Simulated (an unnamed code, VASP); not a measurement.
GaO5 in VASP and in the unnamed code

```
Ga O
1.0
     4.17064    0.00000    0.00000
    -2.08532    3.61188    0.00000
     0.00000    0.00000    4.24682
Ga O
1 5
Direct
  0.00000 0.00000 0.50000
  0.33333 0.66667 0.58385
  0.66667 0.33333 0.41615
  0.50000 0.00000 0.00000
  0.00000 0.50000 0.00000
  0.50000 0.50000 0.00000
```

Alike in both runs: task single point; functional PBE; k mesh 6 × 6 × 4; occupations gaussian, width 0.1 eV; collinear spin.

```csv
,VASP,unnamed code
version,VASP 6.6.1,unnamed code
potentials or method,"VASP PAW PBE potentials, release 64 (Ga_d, O)","scalar-relativistic, plane waves, PAW"
plane-wave cutoff (eV),600,420
valence electrons in the cell,43,43
```

|  | VASP | unnamed code | unnamed code less VASP |
| --- | --- | --- | --- |
| gap on the k mesh at the Fermi level (eV) | none | none | - |
| pressure (GPa) | -7.2 | -6.9 | +0.26 |
| traceless stress, the component that is largest in VASP (GPa) | 19.06 | 19.07 | +0.010 |
| rms of the force components (eV/Å) | 0.077 | 0.077 | +0.0003 |
| net moment per atom (μB) | 0.62 | 0.62 | -0.001 |
| size of the moment on the site where the two differ most (μB) | 0.61 | 0.66 | +0.052 |

Site moments also hang on the region over which each program counts them. Atom by atom the forces differ by 0.000 eV/Å (rms over components). A gap of «none» marks a metal or a gap that the smearing closes.

The k mesh is coarse, so the values compare programs but aren't converged.

Time and hardware:

- unnamed code: 19 s of wall time on 1 thread of an Intel Xeon at 2.5 GHz (Skylake/Cascade Lake), started by `dft run input.yaml --threads 1 --pin off --max-ram 2560MiB --backend cpu --events-out ev --progress --plain --runs-dir out`.

Each time is that of a single run on a host shared with other jobs, which can slow it. A run may also have computed things that aren't shown. The unnamed code was a development build.
